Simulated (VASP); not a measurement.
Input of a VASP 6.6.1 run:

File POSCAR:

```
Ca3P2O8
1.0
    2.8108550000     -4.4600590000      0.0000000000
    2.8108550000      4.4600590000      0.0000000000
   -0.0678720000      0.0000000000      7.2334950000
Ca P O
3 2 8
Direct
    0.6882810000      0.3117190000      0.0000000000
    0.0029780000      0.9866410000      0.7270190000
    0.0133590000      0.9970220000      0.2729810000
    0.6514830000      0.3485170000      0.5000000000
    0.3473210000      0.6526790000      0.0000000000
    0.7779360000      0.6745050000      0.4940540000
    0.3254950000      0.2220640000      0.5059460000
    0.7595340000      0.2640860000      0.6805750000
    0.7359140000      0.2404660000      0.3194250000
    0.2298180000      0.7311240000      0.1715000000
    0.2688760000      0.7701820000      0.8285000000
    0.6806630000      0.7697110000      0.0084430000
    0.2302890000      0.3193370000      0.9915570000
```

INCAR.step1

```
  ALGO = Normal
  EDIFF = 1E-4
  ENCUT = 520
  GGA = PE
  ISMEAR = -1
  LASPH = True
  LCHARG = False
  LREAL = False
  LWAVE = True
  NBANDS = 56
  NELM = 100
  PREC = Accurate
  SIGMA = 0.02
```

File INCAR.step2:

```
  ALGO = Normal
  EDIFF = 1E-8
  ENCUT = 520
  ISIF = 2
  ISMEAR = -1
  ISTART = 1
  LASPH = True
  LCHARG = False
  LEFG = True
  LMIXTAU = True
  LREAL = False
  LWAVE = False
  METAGGA = R2SCAN
  NBANDS = 56
  NELM = 100
  PREC = Accurate
  SIGMA = 0.02
```

KPOINTS

```
k-points
0
Gamma
  5 5 4
```

Potentials or basis: VASP PAW PBE potentials, release 64 (Ca_sv, P, O).

The run is started by

```bash
$ cat potpaw_PBE.64/Ca_sv/POTCAR potpaw_PBE.64/P/POTCAR potpaw_PBE.64/O/POTCAR > POTCAR
$ cp INCAR.step1 INCAR
$ mpirun -np 1 vasp_std > vasp.out
$ cp INCAR.step2 INCAR
$ mpirun -np 1 vasp_std > vasp.out
```

**Question.** What does it give for the pressure?

**Answer.** -4.1 GPa.

**Question.** Predict the largest force.

**Answer.** 0.706 eV/Å.

**Question.** Estimate the band gap on the k mesh.

**Answer.** 5.12 eV (least direct gap 5.15 eV).

Forces on the atoms (eV/Å):
```
Ca   0.000 -0.120  0.000
Ca   0.036  0.008  0.089
Ca  -0.036  0.008 -0.089
P    0.000  0.099  0.000
P    0.000  0.027  0.000
O   -0.517 -0.338  0.029
O    0.517 -0.338 -0.029
O   -0.047  0.353 -0.527
O    0.047  0.353  0.527
O    0.076 -0.345 -0.611
O   -0.076 -0.345  0.611
O   -0.422  0.320 -0.014
O    0.422  0.320  0.014
```

Caveat: the cell stands under tension; without QUAD_EFG the Cq values of the log hold for a quadrupole moment of 1 mb, not for the nuclei; the PAW data sets were made with another functional, which shifts forces and pressure a little. A k mesh can miss the band edges.

Run time: the VASP run behind this (13 atoms in its input) took 13 min (wall time) on one MPI rank of Intel Xeon 6975P-C (Granite Rapids). The host was shared, so the time is rough.
